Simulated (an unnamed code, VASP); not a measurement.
## Ca8CO in VASP and in the unnamed code

The input INCAR:

```
ALGO     = Normal         # electronic algorithm
DIPOL    = 0.5 0.5 0.296
EDIFF    = 1E-7           # SCF threshold, eV
ENCUT    = 520            # plane-wave cutoff, eV
GGA      = PE             # functional
IDIPOL   = 3            
ISIF     = 2              # what is computed and relaxed
ISMEAR   = 0              # smearing method
LASPH    = T              # aspherical terms in the spheres
LCHARG   = F              # write CHGCAR
LDIPOL   = T            
LREAL    = F              # projectors in reciprocal space
LWAVE    = F              # write WAVECAR
NBANDS   = 56             # bands
NELM     = 100            # most SCF steps
PREC     = Accurate       # precision mode
SIGMA    = 0.1            # smearing width, eV
```

Contents of KPOINTS:

```
k-points
0
Gamma
  6 6 1
```

POSCAR

```
Ca8CO
1.0
    7.8132359319      0.0000000000      0.0000000000
   -3.9066179659      6.7664608028      0.0000000000
    0.0000000000      0.0000000000     21.1477493937
Ca C O
8 1 1
Direct
    0.3333333333      0.1666666667      0.1891454228
    0.3333333333      0.6666666667      0.1891454228
    0.8333333333      0.1666666667      0.1891454228
    0.8333333333      0.6666666667      0.1891454228
    0.1666666667      0.3333333333      0.3308980669
    0.1666666667      0.8333333333      0.3308980669
    0.6666666667      0.3333333333      0.3308980669
    0.6666666667      0.8333333333      0.3308980669
    0.3888888889      0.1111111111      0.4141220529
    0.3888888889      0.1111111111      0.4685013620
```

Input for the unnamed code:

```yaml
crystal:
  lattice:
    - [7.8132359319, 0.0, 0.0]
    - [-3.9066179659, 6.7664608028, 0.0]
    - [0.0, 0.0, 21.1477493937]
  atoms:
    - { symbol: Ca, position: [0.3333333333, 0.1666666667, 0.1891454228] }
    - { symbol: Ca, position: [0.3333333333, 0.6666666667, 0.1891454228] }
    - { symbol: Ca, position: [0.8333333333, 0.1666666667, 0.1891454228] }
    - { symbol: Ca, position: [0.8333333333, 0.6666666667, 0.1891454228] }
    - { symbol: Ca, position: [0.1666666667, 0.3333333333, 0.3308980669] }
    - { symbol: Ca, position: [0.1666666667, 0.8333333333, 0.3308980669] }
    - { symbol: Ca, position: [0.6666666667, 0.3333333333, 0.3308980669] }
    - { symbol: Ca, position: [0.6666666667, 0.8333333333, 0.3308980669] }
    - { symbol: C, position: [0.3888888889, 0.1111111111, 0.4141220529] }
    - { symbol: O, position: [0.3888888889, 0.1111111111, 0.468501362] }
basis:
  ecutwfc: 420
kpoints:
  mp_grid: { grid: [6, 6, 1] }
hamiltonian:
  xc: pbe
scf:
  occupations: { method: gaussian, width: 0.1 }
output:
  forces: true
  eigenvalues: true
efield:
  axis: 3
  dipole_correction: true
  ramp_width: 0.04
```

Alike in both runs: task single point; functional PBE; k mesh 6 × 6 × 1; occupations gaussian, width 0.1 eV; no spin polarisation.

|  | VASP | unnamed code |
| --- | --- | --- |
| version | VASP 6.6.1 | unnamed code |
| potentials or method | VASP PAW PBE potentials, release 64 (Ca_sv, C, O) | scalar-relativistic, plane waves, PAW |
| plane-wave cutoff (eV) | 520 | 420 |
| valence electrons in the cell | 90 | 90 |

The unnamed code gave:

- gap on the k mesh at the Fermi level (eV): none
- rms of the force components (eV/Å): 0.650

Q: Which values does VASP return?

A: gap on the k mesh at the Fermi level (eV): none; rms of the force components (eV/Å): 0.871.

Atom by atom the forces differ by 0.223 eV/Å (rms over components). A gap of «none» marks a metal or a gap that the smearing closes. The functional is the same, so the differences come from potentials, cutoffs and numerics.

Noted on VASP's run: the standard files for N, O and F lose accuracy on very short bonds.

How long it took:

|  | VASP | unnamed code |
| --- | --- | --- |
| wall time | not given | 10 s |
| run on | 1 core | 4 threads |
| processor | Intel Xeon 8259CL | AMD EPYC 9B14 (Zen 4) |
| launch command | `mpirun -np 1 vasp_std > vasp.out` | `dft run input.yaml --threads 4 --pin off --max-ram 12288MiB --backend cpu --events-out ev --progress --plain --runs-dir out` |

Each run was timed once on a host shared with other jobs, which can slow it. A time includes anything else that the run computed. The unnamed code was a development build.
